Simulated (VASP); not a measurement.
# DyAgH2 (P4/mmm) in VASP: notebook

Runs on DyAgH2. Level: PBE. Tasks: single point.

Everything below comes from runs of VASP 6.6.1. Logs are shortened: lines on timing, memory, paths and dates and some standing lists are left out, and cuts for length are marked.

## 1. The cell of the first run

It takes space group P4/mmm (No. 123, tetragonal). Conventional cell: a = 3.445 Å, b = 3.445 Å, c = 4.285 Å, α = 90.00°, β = 90.00°, γ = 90.00°. Dy (site symmetry 4/mmm) has 6 H at 2.14 to 2.44 Å within 2.8 Å. Within 2.8 Å of Ag (site symmetry 4/mmm) lie 6 H at 2.14 to 2.44 Å. H (site symmetry 4/mmm) has 2 Ag at 2.14 Å and 4 Dy at 2.44 Å within 2.8 Å. Within 2.8 Å of H (site symmetry 4/mmm) lie 2 Dy at 2.14 Å and 4 Ag at 2.44 Å.

The cell was generated, and may not be a known phase.

## 2. Single point, PBE

File INCAR:

```
SYSTEM = DyAgH2
PREC = Accurate ; ENCUT = 500
EDIFF = 1E-6 ; ISMEAR = 0
SIGMA = 0.2 ; LREAL = .FALSE.
LASPH = .TRUE. ; NELM = 200
ALGO = Normal ; ISIF = 2
LWAVE = .FALSE. ; LCHARG = .FALSE.
GGA = PE ; NBANDS = 19
GGA_COMPAT = .FALSE. ; LMAXMIX = 6
```

File KPOINTS:

```
regular mesh
0
G
  5 5 4
  0 0 0
```

File POSCAR:

```
DyAgH2
1.0
    3.4454411540      0.0000000000      0.0000000000
    0.0000000000      3.4454411540      0.0000000000
    0.0000000000      0.0000000000      4.2851838605
Dy Ag H
1 1 2
Direct
    0.5000000000      0.5000000000      0.5000000000
    0.0000000000      0.0000000000      0.0000000000
    0.0000000000      0.0000000000      0.5000000000
    0.5000000000      0.5000000000      0.0000000000
```

Potentials or basis: VASP PAW PBE potentials, release 64 (Dy_3, Ag, H), 4f in core.

The run is started by

```console
$ cat potpaw_PBE.64/Dy_3/POTCAR potpaw_PBE.64/Ag/POTCAR potpaw_PBE.64/H/POTCAR > POTCAR
$ mpirun -np 1 vasp_std > vasp.out
```

OUTCAR:

```text
SYSTEM = DyAgH2
   PREC = Accurate
   ENCUT = 500
   EDIFF = 1E-6
   ISMEAR = 0
   LREAL = .FALSE.
   LASPH = .TRUE.
   NELM = 200
   ISIF = 2
   GGA = PE

 ion  position               nearest neighbor table
   1  0.500  0.500  0.500-   4 2.14   4 2.14   2 3.24   2 3.24   2 3.24   2 3.24   2 3.24   2 3.24
                             2 3.24   2 3.24
   2  0.000  0.000  0.000-   3 2.14   3 2.14   1 3.24   1 3.24   1 3.24   1 3.24   1 3.24   1 3.24
                             1 3.24   1 3.24
   3  0.000  0.000  0.500-   2 2.14   2 2.14
   4  0.500  0.500  0.000-   1 2.14   1 2.14

  LATTYP: Found a simple tetragonal cell.
 ALAT       =     3.4454411540
 C/A-ratio  =     1.2437257434

  Lattice vectors:

 A1 = (   3.4454411540,   0.0000000000,   0.0000000000)
 A2 = (   0.0000000000,   3.4454411540,   0.0000000000)
 A3 = (   0.0000000000,   0.0000000000,   4.2851838605)

Analysis of symmetry for initial positions (statically):
=====================================================================
 Subroutine PRICEL returns:
 Original cell was already a primitive cell.

 Routine SETGRP: Setting up the symmetry group for a
 simple tetragonal supercell.

 Subroutine GETGRP returns: Found 16 space group operations
 (whereof 16 operations were pure point group operations)
 out of a pool of 16 trial point group operations.

The static configuration has the point symmetry D_4h.

Analysis of symmetry for dynamics (positions and initial velocities):
=====================================================================
 Subroutine PRICEL returns:
 Original cell was already a primitive cell.

 Routine SETGRP: Setting up the symmetry group for a
 simple tetragonal supercell.

 Subroutine GETGRP returns: Found 16 space group operations
 (whereof 16 operations were pure point group operations)
 out of a pool of 16 trial point group operations.

The dynamic configuration has the point symmetry D_4h.

 Subroutine INISYM returns: Found 16 space group operations
 (whereof 16 operations are pure point group operations),
 and found     1 'primitive' translations

----------------------------------------------------------------------------------------

                                     Primitive cell

  volume of cell :      50.8697

  direct lattice vectors                    reciprocal lattice vectors
     3.445441154  0.000000000  0.000000000     0.290238595  0.000000000  0.000000000
     0.000000000  3.445441154  0.000000000     0.000000000  0.290238595  0.000000000
     0.000000000  0.000000000  4.285183861     0.000000000  0.000000000  0.233362216

  length of vectors
     3.445441154  3.445441154  4.285183861     0.290238595  0.290238595  0.233362216

  position of ions in fractional coordinates (direct lattice)
     0.500000000  0.500000000  0.500000000
     0.000000000  0.000000000  0.000000000
     0.000000000  0.000000000  0.500000000
     0.500000000  0.500000000  0.000000000

  ion indices of the primitive-cell ions
   primitive index   ion index
                 1           1
                 2           2
                 3           3
                 4           4

----------------------------------------------------------------------------------------

 KPOINTS: regular mesh

Automatic generation of k-mesh.
 Grid dimensions read from file:
 generate k-points for:    5    5    4

 Generating k-lattice:

  Cartesian coordinates                     Fractional coordinates (reciprocal lattice)
     0.058047719  0.000000000  0.000000000     0.200000000  0.000000000  0.000000000
     0.000000000  0.058047719  0.000000000     0.000000000  0.200000000  0.000000000
     0.000000000  0.000000000  0.058340554     0.000000000  0.000000000  0.250000000

  Length of vectors
     0.058047719  0.058047719  0.058340554

  Shift w.r.t. Gamma in fractional coordinates (k-lattice)
     0.000000000  0.000000000  0.000000000

 Subroutine IBZKPT returns following result:
 ===========================================

 Found     18 irreducible k-points:

 Following reciprocal coordinates:
            Coordinates               Weight
  0.000000  0.000000  0.000000      1.000000
  0.200000  0.000000  0.000000      4.000000
  0.400000  0.000000  0.000000      4.000000
  0.200000  0.200000  0.000000      4.000000
  0.400000  0.200000  0.000000      8.000000
  0.400000  0.400000  0.000000      4.000000
[... 10 lines left out ...]
  0.400000  0.200000  0.500000      8.000000
  0.400000  0.400000  0.500000      4.000000
   k-points           NKPTS =     18   k-points in BZ     NKDIM =     18   number of bands    NBANDS=     19
   number of dos      NEDOS =    301   number of ions     NIONS =      4
   total plane-waves  NPLWV =  25088
   dimension x,y,z NGX =    28 NGY =   28 NGZ =   32
   dimension x,y,z NGXF=    56 NGYF=   56 NGZF=   64
   ions per type =               1   1   2
   NGX,Y,Z   is equivalent  to a cutoff of  13.51, 13.51, 12.41 a.u.
   NGXF,Y,Z  is equivalent  to a cutoff of  27.02, 27.02, 24.83 a.u.
 SYSTEM =  DyAgH2
   PREC   = accura    normal or accurate (medium, high low for compatibility)
   ISTART =      0    job   : 0-new  1-cont  2-samecut
   ICHARG =      2    charge: 1-file 2-atom 10-const
   ISPIN  =      1    spin polarized calculation?
   LNONCOLLINEAR =      F non collinear calculations
   LSORBIT =      F    spin-orbit coupling
   LASPH  =      T    aspherical Exc in radial PAW
   ENCUT  =  500.0 eV  36.75 Ry    6.06 a.u.   6.28  6.28  7.81*2*pi/ulx,y,z
   NELM   =    200;   NELMIN=  2; NELMDL= -5     # of ELM steps
   EDIFF  = 0.1E-05   stopping-criterion for ELM
   LREAL  =      F    real-space projection
   EDIFFG = 0.1E-04   stopping-criterion for IOM
   NSW    =      0    number of steps for IOM
   IBRION =     -1    ionic relax: 0-MD 1-quasi-New 2-CG
   NFREE  =      0    steps in history (QN), initial steepest desc. (CG)
   ISIF   =      2    stress and relaxation
   ISYM   =      2    0-nonsym 1-usesym 2-fastsym
   POTIM  = 0.5000    time-step for ionic-motion
   TEBEG  =    0.0;   TEEND  =   0.0 temperature during run
   PSTRESS=    0.0 pullay stress
   NELECT =      22.0000    total number of electrons
   NUPDOWN=      -1.0000    fix difference up-down
   EMIN   =  10.00;   EMAX   =-10.00  energy-range for DOS
   EFERMI =   0.00;   METHOD = LEGACY
   ISMEAR =     0;   SIGMA  =   0.20  broadening in eV -4-tet -1-fermi 0-gaus
   EFERMI_NEDOS =   21; number of points for ismear=-14 and -15
   IALGO  =     38    algorithm
   IMIX   =      4    mixing-type and parameters
     AMIX     =   0.40;   BMIX     =  1.00
     AMIX_MAG =   1.60;   BMIX_MAG =  1.00
  volume/ion in A,a.u.               =      12.72        85.82
  Fermi-wavevector in a.u.,A,eV,Ry     =   1.238025  2.339528 20.853723  1.532705
  Thomas-Fermi vector in A             =   2.372567
   LORBIT       =      0    0 simple, 1 ext, 2 COOP (PROOUT), +10 PAW based schemes
   GGA     = PE    functional components
   LHFCALC =     F    Hartree Fock is set to
   AEXX    =    0.0000 exact exchange contribution
   IVDW    =     0    specifies the selected vdW correction
   LEPSILON=     F    determine dielectric tensor
   LRPA    =     F    only Hartree local field effects (RPA)
 non-spin polarized calculation
 Gauss-broadening in eV      SIGMA  =   0.20
  energy-cutoff  :      500.00
  volume of cell :       50.87
 maximum number of plane-waves:      1310
 NGX is ok and might be reduce to    28
   NGX = 13   NGY = 13   NGZ = 15

 number of electron      21.9999999 magnetization

 Free energy of the ion-electron system (eV)
  ---------------------------------------------------
  ext. energy  EPLUGINS =         0.00000000
  ---------------------------------------------------
  free energy    TOTEN  =       -14.38474323 eV

  energy without entropy =      -14.33373753  energy(sigma->0) =      -14.35924038

 E-fermi :   5.4990     XC(G=0): -11.0221

 val. band max:        5.4722255266   @ k =   0.0000   0.0000   0.0000
 cond. band min:       5.5208727769   @ k =   0.2000   0.2000   0.2500
 fundamental gap:      0.0486472503
 Fermi energy:         5.4990455849

 k-point     1 :       0.0000    0.0000    0.0000
  band No.  band energies     occupation
      1     -17.8192      2.00000
      2     -17.7637      2.00000
      3     -17.7637      2.00000
      4      -3.3292      2.00000
      5      -1.6675      2.00000
      6       0.1330      2.00000
[... 11 lines left out ...]
     18      11.7895      0.00000
     19      13.0835      0.00000

 k-point     2 :       0.2000    0.0000    0.0000
  band No.  band energies     occupation
      1     -17.9551      2.00000
      2     -17.8015      2.00000
      3     -17.7473      2.00000
      4      -2.7491      2.00000
      5      -1.3743      2.00000
      6       0.3006      2.00000
[... 11 lines left out ...]
     18      13.7544      0.00000
     19      14.8712      0.00000

 k-point     3 :       0.4000    0.0000    0.0000
  band No.  band energies     occupation
      1     -18.2487      2.00000
      2     -17.7727      2.00000
      3     -17.7206      2.00000
      4      -1.5745      2.00000
      5      -0.6875      2.00000
      6       0.4477      2.00000
[... 11 lines left out ...]
     18      14.9506      0.00000
     19      16.5152      0.00000

 k-point     4 :       0.2000    0.2000    0.0000
  band No.  band energies     occupation
      1     -17.9467      2.00000
      2     -17.9161      2.00000
      3     -17.7833      2.00000
      4      -2.3515      2.00000
      5      -1.2175      2.00000
      6       0.5019      2.00000
[... 275 lines left out ...]
     18      14.6555      0.00000
     19      15.2532      0.00000

 k-point    17 :       0.4000    0.2000    0.5000
  band No.  band energies     occupation
      1     -18.2048      2.00000
      2     -17.8882      2.00000
      3     -17.8607      2.00000
      4      -0.1104      2.00000
      5       0.0181      2.00000
      6       0.2398      2.00000
[... 11 lines left out ...]
     18      13.6689      0.00000
     19      14.5798      0.00000

 k-point    18 :       0.4000    0.4000    0.5000
  band No.  band energies     occupation
      1     -18.1596      2.00000
      2     -18.1511      2.00000
      3     -17.8297      2.00000
      4      -0.5351      2.00000
      5      -0.4127      2.00000
      6       0.3432      2.00000
[... 11 lines left out ...]
     18      13.6577      0.00000
     19      14.3487      0.00000

------------------------ aborting loop because EDIFF is reached ----------------------------------------

  FORCE on cell =-STRESS in cart. coord.  units (eV):
  Direction    XX          YY          ZZ          XY          YZ          ZX
  --------------------------------------------------------------------------------------
  -------------------------------------------------------------------------------------
  Total        0.1707782      0.1707782      0.1471105      0.0000000     -0.0000000      0.0000000
  in kB        5.3787800      5.3787800      4.6333509      0.0000000     -0.0000000      0.0000000
  external PRESSURE =       5.1303036 kB  Pullay stress =       0.0000000 kB

 VOLUME and BASIS-vectors are now :
 -----------------------------------------------------------------------------
  energy-cutoff  :      500.00
  volume of cell :       50.87
      direct lattice vectors                 reciprocal lattice vectors
     3.445441154  0.000000000  0.000000000     0.290238595  0.000000000  0.000000000
     0.000000000  3.445441154  0.000000000     0.000000000  0.290238595  0.000000000
     0.000000000  0.000000000  4.285183861     0.000000000  0.000000000  0.233362216

 POSITION                                       TOTAL-FORCE (eV/Angst)
 -----------------------------------------------------------------------------------
      1.72272      1.72272      2.14259         0.000000      0.000000      0.000000
      0.00000      0.00000      0.00000         0.000000      0.000000      0.000000
      0.00000      0.00000      2.14259         0.000000      0.000000      0.000000
      1.72272      1.72272      0.00000         0.000000      0.000000      0.000000
 -----------------------------------------------------------------------------------
    total drift:                               -0.000000      0.000000      0.000000

  FREE ENERGIE OF THE ION-ELECTRON SYSTEM (eV)
  ---------------------------------------------------
  free  energy   TOTEN  =       -14.3847432318 eV

  energy  without entropy=      -14.3337375251  energy(sigma->0) =      -14.35924038
```

It took 28 s on 1 thread of Intel Xeon 8259CL, shared host; peak memory 0.18 GiB.

Results:

* Free energy: -14.3847 eV
* Pressure: 0.5 GPa
* Band gap on the k mesh: zero (bands 11 and 12 overlap by 1.27 eV)

Caveat: the k points lie up to 0.37 Å⁻¹ apart, too coarse for converged energies and pressures of a metal; spin-orbit coupling is left out, which moves the levels of the heavy elements; the 4f electrons are frozen in the core, so they carry no moment and show no levels.

(Continued in part 2 of 2.)

The gap in the log of VASP goes by the Fermi energy; the results here count the filled bands.